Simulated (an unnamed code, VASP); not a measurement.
## One calculation of AlN, two programs

The input INCAR:

```
SYSTEM = AlN
PREC = Accurate
ENCUT = 600
EDIFF = 1E-6
ISMEAR = 0
SIGMA = 0.05
LREAL = .False.
LASPH = .True.
NELM = 120
ALGO = Normal
ISIF = 2
LWAVE = .False.
LCHARG = .False.
GGA = RP
NBANDS = 16
GGA_COMPAT = .False.
```

The input KPOINTS:

```
Automatic mesh
0
Gamma
  12 12 6
  0 0 0
```

File POSCAR:

```
AlN
1.0
    3.1136926464      0.0000000000      0.0000000000
   -1.5568463232      2.6965369313      0.0000000000
    0.0000000000      0.0000000000      4.9834165464
Al N
2 2
Direct
    0.1888103983      0.6666666667     -0.0436416716
    0.6666666667      0.3333333333      0.5015080761
    0.3333333333      0.6666666667      0.3834919239
    0.6666666667      0.3333333333      0.8834919239
```

Input for the unnamed code:

```yaml
crystal:
  lattice:
    - [3.1136926464, 0.0, 0.0]
    - [-1.5568463232, 2.6965369313, 0.0]
    - [0.0, 0.0, 4.9834165464]
  atoms:
    - { symbol: Al, position: [0.1888103983, 0.6666666667, -0.0436416716] }
    - { symbol: Al, position: [0.6666666667, 0.3333333333, 0.5015080761] }
    - { symbol: "N", position: [0.3333333333, 0.6666666667, 0.3834919239] }
    - { symbol: "N", position: [0.6666666667, 0.3333333333, 0.8834919239] }
basis:
  ecutwfc: 420
kpoints:
  mp_grid: { grid: [12, 12, 6] }
hamiltonian:
  xc: rpbe
scf:
  occupations: { method: gaussian, width: 0.05 }
output:
  forces: true
  eigenvalues: true
  stress: true
```

Alike in both runs: task single point; functional RPBE; k mesh 12 × 12 × 6; occupations gaussian, width 0.05 eV; no spin polarisation.

```csv
,VASP,unnamed code
version,VASP 6.6.1,unnamed code
potentials or method,"VASP PAW PBE potentials, release 64 (Al, N)","scalar-relativistic, plane waves, PAW"
plane-wave cutoff (eV),600,420
valence electrons in the cell,16,16
```

The unnamed code gave:

```
gap on the k mesh at the Fermi level (eV) : 3.38
rms of the force components (eV/Å)        : 6.964
```

Problem. Which values does VASP return?

Solution. gap on the k mesh at the Fermi level (eV): 3.40; rms of the force components (eV/Å): 6.955.

VASP's potentials were made for PBE, not for RPBE. Atom by atom the forces differ by 0.012 eV/Å (rms over components).

Cost of the runs:

- unnamed code: 15 s of wall time on 2 threads of an Intel Xeon at 2.7 GHz, started by `dft run input.yaml --threads 2 --pin off --max-ram 5120MiB --backend cpu --events-out ev --progress --plain --runs-dir out`.

Each time is that of a single run on a shared host, so it is rough. A run may also have computed things that aren't shown. The unnamed code was a development build.
